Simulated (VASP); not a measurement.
# Na4NbGaSi3O12 (R3c) in VASP: electric field gradients with r2SCAN

Aim: the electric field gradients of Na4NbGaSi3O12 with r2SCAN.

Everything below comes from runs of VASP 6.6.1. Logs are shortened: lines on timing, memory, paths and dates and some standing lists are left out, and cuts for length are marked.

## 1. The cell of the first run

The structure is trigonal, space group R3c (No. 161). The conventional cell has a = 9.061 Å, b = 9.061 Å, c = 22.201 Å, α = 90.00°, β = 90.00°, γ = 120.00°. Within 4.1 Å of Na (site symmetry 1) lie 14 O at 2.40 to 4.05 Å and 5 Si at 2.96 to 3.82 Å and 2 Ga at 3.14 to 4.05 Å and 2 Nb at 3.29 to 4.02 Å and 2 Na at 3.33 to 3.51 Å. Within 3.9 Å of Na (site symmetry 3) lie 12 O at 2.45 to 3.77 Å and 1 Ga at 3.20 Å and 6 Na at 3.33 to 3.51 Å and 1 Nb at 3.36 Å and 6 Si at 3.63 to 3.82 Å. Within 2.6 Å of Nb (site symmetry 3) lie 6 O at 1.96 to 2.05 Å. Within 2.6 Å of Ga (site symmetry 3) lie 6 O at 1.95 to 2.08 Å. Si (site symmetry 1) has 4 O at 1.62 to 1.68 Å within 2.2 Å. O (site symmetry 1) has 1 Si at 1.62 Å and 1 Ga at 1.95 Å within 2.2 Å. O (site symmetry 1) has 1 Si at 1.68 Å and 1 Nb at 1.96 Å within 2.2 Å. O (site symmetry 1) has 1 Si at 1.62 Å and 1 Ga at 2.08 Å within 2.2 Å.

## 2. Electric field gradients, r2SCAN

File POSCAR:

```
Na4NbGaSi3O12
1.0
    4.5305437628      2.6157106610      7.4004523400
   -4.5305437628      2.6157106610      7.4004523400
    0.0000000000     -5.2314213220      7.4004523400
Na Nb Ga Si O
8 2 2 6 24
Direct
    0.8847594900      0.6212212700      0.2379491000
    0.6212212700      0.2379491000      0.8847594900
    0.2379491000      0.8847594900      0.6212212700
    0.3847594900      0.7379491000      0.1212212700
    0.7379491000      0.1212212700      0.3847594900
    0.1212212700      0.3847594900      0.7379491000
    0.4952639200      0.4952639200      0.4952639200
    0.9952639200      0.9952639200      0.9952639200
    0.6466934700      0.6466934700      0.6466934700
    0.1466934700      0.1466934700      0.1466934700
    0.3509710400      0.3509710400      0.3509710400
    0.8509710400      0.8509710400      0.8509710400
    0.5451998900      0.9631424300      0.2474414100
    0.9631424300      0.2474414100      0.5451998900
    0.2474414100      0.5451998900      0.9631424300
    0.0451998900      0.7474414100      0.4631424300
    0.7474414100      0.4631424300      0.0451998900
    0.4631424300      0.0451998900      0.7474414100
    0.5164506700      0.1407124700      0.2736409800
    0.1407124700      0.2736409800      0.5164506700
    0.2736409800      0.5164506700      0.1407124700
    0.0164506700      0.7736409800      0.6407124700
    0.7736409800      0.6407124700      0.0164506700
    0.6407124700      0.0164506700      0.7736409800
    0.4919842300      0.8579754400      0.7266039400
    0.8579754400      0.7266039400      0.4919842300
    0.7266039400      0.4919842300      0.8579754400
    0.9919842300      0.2266039400      0.3579754400
    0.2266039400      0.3579754400      0.9919842300
    0.3579754400      0.9919842300      0.2266039400
    0.4324579600      0.2268514500      0.5747296700
    0.2268514500      0.5747296700      0.4324579600
    0.5747296700      0.4324579600      0.2268514500
    0.9324579600      0.0747296700      0.7268514500
    0.0747296700      0.7268514500      0.9324579600
    0.7268514500      0.9324579600      0.0747296700
    0.5612229300      0.7771790500      0.4275492200
    0.7771790500      0.4275492200      0.5612229300
    0.4275492200      0.5612229300      0.7771790500
    0.0612229300      0.9275492200      0.2771790500
    0.9275492200      0.2771790500      0.0612229300
    0.2771790500      0.0612229300      0.9275492200
```

File INCAR.step1:

```
ALGO = Normal ; EDIFF = 1E-4
ENCUT = 520 ; GGA = PE
ISMEAR = -1 ; LASPH = True
LCHARG = False ; LREAL = Auto
LUSENCCL = False ; LWAVE = True
NBANDS = 165 ; NELM = 60
PREC = Accurate ; SIGMA = 0.02
```

File INCAR.step2:

```
ALGO = Normal ; EDIFF = 1E-8
ENCUT = 520 ; ISIF = 2
ISMEAR = -1 ; ISTART = 1
LASPH = True ; LCHARG = False
LEFG = True ; LMIXTAU = True
LREAL = Auto ; LUSENCCL = False
LWAVE = False ; METAGGA = R2SCAN
NBANDS = 165 ; NELM = 60
PREC = Accurate ; SIGMA = 0.02
```

File KPOINTS:

```
k-points
0
Gamma
  3 3 3
```

Potentials or basis: VASP PAW PBE potentials, release 64 (Na_pv, Nb_sv, Ga_d, Si, O).

Command:

```bash
$ cat potpaw_PBE.64/Na_pv/POTCAR potpaw_PBE.64/Nb_sv/POTCAR potpaw_PBE.64/Ga_d/POTCAR potpaw_PBE.64/Si/POTCAR potpaw_PBE.64/O/POTCAR > POTCAR
$ cp INCAR.step1 INCAR
$ mpirun -np 1 vasp_std > vasp.out
$ cp INCAR.step2 INCAR
$ mpirun -np 1 vasp_std > vasp.out
```

OUTCAR:

```text
EDIFF = 1E-8
   ENCUT = 520
   ISIF = 2
   ISMEAR = -1
   ISTART = 1
   LASPH = True
   LREAL = Auto
   METAGGA = R2SCAN
   NELM = 60
   PREC = Accurate

 ion  position               nearest neighbor table
   1  0.885  0.621  0.238-  15 2.96
   2  0.621  0.238  0.885-  13 2.96
   3  0.238  0.885  0.621-  14 2.96
   4  0.385  0.738  0.121-  17 2.96
   5  0.738  0.121  0.385-  18 2.96
   6  0.121  0.385  0.738-  16 2.96
   7  0.495  0.495  0.495-
   8  0.995  0.995  0.995-
   9  0.647  0.647  0.647-  26 1.96  27 1.96  25 1.96  39 2.05  37 2.05  38 2.05
  10  0.147  0.147  0.147-  29 1.96  28 1.96  30 1.96  40 2.05  42 2.05  41 2.05
  11  0.351  0.351  0.351-  20 1.95  21 1.95  19 1.95  33 2.08  31 2.08  32 2.08
  12  0.851  0.851  0.851-  23 1.95  22 1.95  24 1.95  34 2.08  36 2.08  35 2.08
  13  0.545  0.963  0.247-  19 1.62  36 1.62  37 1.66  30 1.68   2 2.96
  14  0.963  0.247  0.545-  20 1.62  34 1.62  38 1.66  28 1.68   3 2.96
  15  0.247  0.545  0.963-  21 1.62  35 1.62  39 1.66  29 1.68   1 2.96
  16  0.045  0.747  0.463-  22 1.62  32 1.62  40 1.66  26 1.68   6 2.96
  17  0.747  0.463  0.045-  23 1.62  33 1.62  41 1.66  27 1.68   4 2.96
  18  0.463  0.045  0.747-  24 1.62  31 1.62  42 1.66  25 1.68   5 2.96
  19  0.516  0.141  0.274-  13 1.62  11 1.95
  20  0.141  0.274  0.516-  14 1.62  11 1.95
  21  0.274  0.516  0.141-  15 1.62  11 1.95
  22  0.016  0.774  0.641-  16 1.62  12 1.95
  23  0.774  0.641  0.016-  17 1.62  12 1.95
  24  0.641  0.016  0.774-  18 1.62  12 1.95
[... 16 lines left out ...]
  41  0.928  0.277  0.061-  17 1.66  10 2.05
  42  0.277  0.061  0.928-  18 1.66  10 2.05

  LATTYP: Found a trigonal (rhomboedric) cell.
 ALAT       =     9.0628066230
 COS(alpha) =     0.5001896691

  Lattice vectors:

 A1 = (   4.5305437628,   2.6157106610,   7.4004523400)
 A2 = (  -4.5305437628,   2.6157106610,   7.4004523400)
 A3 = (   0.0000000000,  -5.2314213220,   7.4004523400)

Analysis of symmetry for initial positions (statically):
=====================================================================
 Subroutine PRICEL returns:
 Original cell was already a primitive cell.

 Routine SETGRP: Setting up the symmetry group for a
 trigonal (rhombohedral) supercell.

 Subroutine GETGRP returns: Found  6 space group operations
 (whereof  3 operations were pure point group operations)
 out of a pool of 12 trial point group operations.

[... 1152 lines left out ...]

  FORCE on cell =-STRESS in cart. coord.  units (eV):
  Direction    XX          YY          ZZ          XY          YZ          ZX
  --------------------------------------------------------------------------------------
  -------------------------------------------------------------------------------------
  Total      -20.3672448    -20.3672448    -19.1014341      0.0000000     -0.0000000     -0.0000000
  in kB      -62.0145101    -62.0145101    -58.1603496      0.0000000     -0.0000000     -0.0000000
  external PRESSURE =     -60.7297899 kB  Pullay stress =       0.0000000 kB

 VOLUME and BASIS-vectors are now :
 -----------------------------------------------------------------------------
  energy-cutoff  :      520.00
  volume of cell :      526.20
      direct lattice vectors                 reciprocal lattice vectors
     4.530543763  2.615710661  7.400452340     0.110362029  0.063717547  0.045042292
    -4.530543763  2.615710661  7.400452340    -0.110362029  0.063717547  0.045042292
     0.000000000 -5.231421322  7.400452340     0.000000000 -0.127435094  0.045042292

 POSITION                                       TOTAL-FORCE (eV/Angst)
 -----------------------------------------------------------------------------------
      1.19397      2.69440     12.90587        -0.121505      0.138620     -0.129767
      1.73643     -2.38121     12.90587         0.180801      0.035916     -0.129767
     -2.93040     -0.31319     12.90587        -0.059296     -0.174537     -0.129767
     -1.60014      2.30252      9.20564         0.059296     -0.174537     -0.129767
      2.79411      0.23450      9.20564        -0.180801      0.035916     -0.129767
     -1.19397     -2.53702      9.20564         0.121505      0.138620     -0.129767
[... 34 lines left out ...]
      2.94653      2.83094      9.36861         0.112338      0.029390      0.240082
      0.97840     -3.96724      9.36861        -0.030716     -0.111982      0.240082
 -----------------------------------------------------------------------------------
    total drift:                                0.000000      0.000001      0.017761

  FREE ENERGIE OF THE ION-ELECTRON SYSTEM (eV)
  ---------------------------------------------------
  free  energy   TOTEN  =      -407.5491277600 eV

  energy  without entropy=     -407.5491277600  energy(sigma->0) =     -407.54912776

 Electric field gradients (V/A^2)
---------------------------------------------------------------------
 ion       V_xx      V_yy      V_zz      V_xy      V_xz      V_yz
---------------------------------------------------------------------
   1       3.944   -11.012     7.068     1.465    -2.451     4.261
   2      -8.542     1.474     7.068     5.744     4.916    -0.008
   3      -6.004    -1.064     7.068    -7.209    -2.465    -4.253
   4      -6.004    -1.064     7.068     7.209     2.465    -4.253
   5      -8.542     1.474     7.068    -5.744    -4.916    -0.008
   6       3.944   -11.012     7.068    -1.465     2.451     4.261
[... 34 lines left out ...]
  41      51.671   -27.270   -24.401    -6.467    13.098     0.571
  42      -1.935    26.335   -24.401    37.416    -6.055   -11.629
---------------------------------------------------------------------

 Electric field gradients after diagonalization (V/A^2)
 (convention: |V_zz| > |V_xx| > |V_yy|)
----------------------------------------------------------------------
 ion       V_xx      V_yy      V_zz     asymmetry (V_yy - V_xx)/ V_zz
----------------------------------------------------------------------
   1       8.918     3.291   -12.208       0.461
   2       8.918     3.291   -12.208       0.461
   3       8.918     3.291   -12.208       0.461
   4       8.918     3.291   -12.208       0.461
   5       8.918     3.291   -12.208       0.461
   6       8.918     3.291   -12.208       0.461
[... 34 lines left out ...]
  41     -28.900   -25.448    54.347       0.064
  42     -28.900   -25.448    54.347       0.064
----------------------------------------------------------------------

           NMR quadrupolar parameters

 Cq : quadrupolar parameter    Cq=e*Q*V_zz/h
 eta: asymmetry parameters     (V_yy - V_xx)/ V_zz
 Q  : nuclear electric quadrupole moment in mb (millibarn)
----------------------------------------------------------------------
 ion       Cq(MHz)       eta       Q (mb)
----------------------------------------------------------------------
   1      -0.030       0.461       1.000
   2      -0.030       0.461       1.000
   3      -0.030       0.461       1.000
   4      -0.030       0.461       1.000
   5      -0.030       0.461       1.000
   6      -0.030       0.461       1.000
[... 34 lines left out ...]
  41       0.131       0.064       1.000
  42       0.131       0.064       1.000
----------------------------------------------------------------------
```

OUTCAR.step1:

```text
EDIFF = 1E-4
   ENCUT = 520
   GGA = PE
   ISMEAR = -1
   LASPH = True
   LREAL = Auto
   NELM = 60
[... 1244 lines left out ...]
      2.79411      0.23450      9.20564        -0.092623      0.021155     -0.109249
     -1.19397     -2.53702      9.20564         0.064632      0.069636     -0.109249
[... 34 lines left out ...]
      2.94653      2.83094      9.36861         0.339138      0.018631      0.167607
      0.97840     -3.96724      9.36861        -0.153434     -0.303017      0.167607
 -----------------------------------------------------------------------------------
    total drift:                                0.000000      0.000001     -0.024892

  FREE ENERGIE OF THE ION-ELECTRON SYSTEM (eV)
  ---------------------------------------------------
  free  energy   TOTEN  =      -289.2216000884 eV

  energy  without entropy=     -289.2216000884  energy(sigma->0) =     -289.22160009
```

Wall time 10 min (1 × NVIDIA H100 80GB with 1 thread of Intel Xeon Platinum 8481C at 2.70GHz (Sapphire Rapids), shared host); peak memory 1.9 GiB.

What came out:

```
Free energy                             : -407.5491 eV
Pressure                                : -6.1 GPa
Largest force                           : 0.428 eV/Å
Band gap on the k mesh                  : 3.05 eV
Largest electric field gradient by atom : Na -12.2, -12.8 (each value once); Nb +21.9; Ga +19.3; Si +27.3; O +72.5, +48.9, +66.6, +54.3 (each value once) V/Å²
```

Forces in eV/Å, atoms in the order of the input:
```
Na  -0.122  0.139 -0.130
Na   0.181  0.036 -0.130
Na  -0.059 -0.175 -0.130
Na   0.059 -0.175 -0.130
Na  -0.181  0.036 -0.130
Na   0.122  0.139 -0.130
Na   0.000  0.000 -0.162
Na   0.000  0.000 -0.162
Nb   0.000  0.000 -0.049
Nb   0.000  0.000 -0.049
Ga   0.000  0.000  0.276
Ga   0.000  0.000  0.276
Si  -0.014  0.241  0.177
Si   0.216 -0.108  0.177
Si  -0.202 -0.133  0.177
Si   0.202 -0.133  0.177
Si  -0.216 -0.108  0.177
Si   0.014  0.241  0.177
O    0.130 -0.225 -0.266
O   -0.260  0.000 -0.266
O    0.130  0.225 -0.266
O   -0.130  0.225 -0.266
O    0.260  0.000 -0.266
O   -0.130 -0.225 -0.266
O    0.332  0.260 -0.074
O    0.060 -0.418 -0.074
O   -0.392  0.157 -0.074
O    0.392  0.157 -0.074
O   -0.060 -0.418 -0.074
O   -0.332  0.260 -0.074
O    0.216 -0.343  0.031
O   -0.405 -0.016  0.031
O    0.189  0.359  0.031
O   -0.189  0.359  0.031
O    0.405 -0.016  0.031
O   -0.216 -0.343  0.031
O    0.031 -0.112  0.240
O   -0.112  0.029  0.240
O    0.082  0.083  0.240
O   -0.082  0.083  0.240
O    0.112  0.029  0.240
O   -0.031 -0.112  0.240
```

Electric field gradients, principal values (V/Å²):
```tsv
atom	least	middle	greatest (by size)
1 Na	3.291	8.918	-12.208
2 Na	3.291	8.918	-12.208
3 Na	3.291	8.918	-12.208
4 Na	3.291	8.918	-12.208
5 Na	3.291	8.918	-12.208
6 Na	3.291	8.918	-12.208
7 Na	6.380	6.380	-12.761
8 Na	6.380	6.380	-12.761
9 Nb	-10.960	-10.960	21.921
10 Nb	-10.960	-10.960	21.921
11 Ga	-9.651	-9.651	19.301
12 Ga	-9.651	-9.651	19.301
13 Si	-4.233	-23.029	27.262
14 Si	-4.233	-23.029	27.262
15 Si	-4.233	-23.029	27.262
16 Si	-4.233	-23.029	27.262
17 Si	-4.233	-23.029	27.262
18 Si	-4.233	-23.029	27.262
19 O	-30.665	-41.824	72.488
20 O	-30.665	-41.824	72.488
21 O	-30.665	-41.824	72.488
22 O	-30.665	-41.824	72.488
23 O	-30.665	-41.824	72.488
24 O	-30.665	-41.824	72.488
25 O	-19.783	-29.121	48.904
26 O	-19.783	-29.121	48.904
27 O	-19.783	-29.121	48.904
28 O	-19.783	-29.121	48.904
29 O	-19.783	-29.121	48.904
30 O	-19.783	-29.121	48.904
31 O	-20.708	-45.878	66.585
32 O	-20.708	-45.878	66.585
33 O	-20.708	-45.878	66.585
34 O	-20.708	-45.878	66.585
35 O	-20.708	-45.878	66.585
36 O	-20.708	-45.878	66.585
37 O	-25.448	-28.900	54.347
38 O	-25.448	-28.900	54.347
39 O	-25.448	-28.900	54.347
40 O	-25.448	-28.900	54.347
41 O	-25.448	-28.900	54.347
42 O	-25.448	-28.900	54.347
```

Caveat: the cell stands under tension; without QUAD_EFG the Cq values of the log hold for a quadrupole moment of 1 mb, not for the nuclei; the PAW data sets were made with another functional, which shifts forces and pressure a little.
